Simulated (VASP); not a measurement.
Input of a VASP 6.6.1 run:

INCAR

```
SYSTEM = Be3CdO4
PREC     = Accurate       ! precision mode
ENCUT    = 600            ! plane-wave cutoff, eV
EDIFF    = 1E-6           ! SCF threshold, eV
ISMEAR   = 0              ! smearing method
SIGMA    = 0.15           ! smearing width, eV
LREAL    = .False.        ! projectors in reciprocal space
LASPH    = .True.         ! aspherical terms in the spheres
NELM     = 120            ! most SCF steps
ALGO     = Normal         ! electronic algorithm
ISIF     = 2              ! what is computed and relaxed
LWAVE    = .False.        ! write WAVECAR
LCHARG   = .True.         ! write CHGCAR
GGA      = PE             ! functional
LELF     = .True.         ! ELF
LVHAR    = .True.       
NBANDS   = 31             ! bands
GGA_COMPAT= .False.
```

Contents of KPOINTS:

```
Automatic mesh
0
Gamma
  5 5 5
  0 0 0
```

POSCAR

```
Be3CdO4
1.0
    1.3737841015      0.7931546225      9.5240405120
   -1.3737841015      0.7931546225      9.5240405120
    0.0000000000     -1.5863092400      9.5240405124
Be Cd O
3 1 4
Direct
    0.2403168914      0.2403168914      0.2403168914
    0.5000000000      0.5000000000      0.5000000000
    0.7596831086      0.7596831086      0.7596831086
    0.0000000000      0.0000000000      0.0000000000
    0.3928234515      0.3928234515      0.3928234515
    0.1303007715      0.1303007715      0.1303007715
    0.6071765485      0.6071765485      0.6071765485
    0.8696992285      0.8696992285      0.8696992285
```

Potentials or basis: VASP PAW PBE potentials, release 64 (Be, Cd, O).

Launch:

```console
$ cat potpaw_PBE.64/Be/POTCAR potpaw_PBE.64/Cd/POTCAR potpaw_PBE.64/O/POTCAR > POTCAR
$ mpirun -np 1 vasp_std > vasp.out
```

**Question.** Estimate the pressure.

**Answer.** 0.8 GPa.

**Question.** Estimate the largest force.

**Answer.** 0.119 eV/Å.

**Question.** Estimate the band gap on the k mesh.

**Answer.** 1.83 eV (least direct gap 2.23 eV).

Stress tensor (GPa, compression positive):
```
0.77 0.00 0.00
0.00 0.77 0.00
0.00 0.00 0.97
```

Caveat: the k points lie up to 0.53 Å⁻¹ apart; an odd mesh through Γ misses points on the zone boundary, where band edges can lie.

Time and hardware: the PBE single point behind this (8 atoms in its input) took 6.7 min of wall time on one MPI rank of AMD EPYC 9R45 (Zen 5). The host was shared with other jobs, which can slow a run.
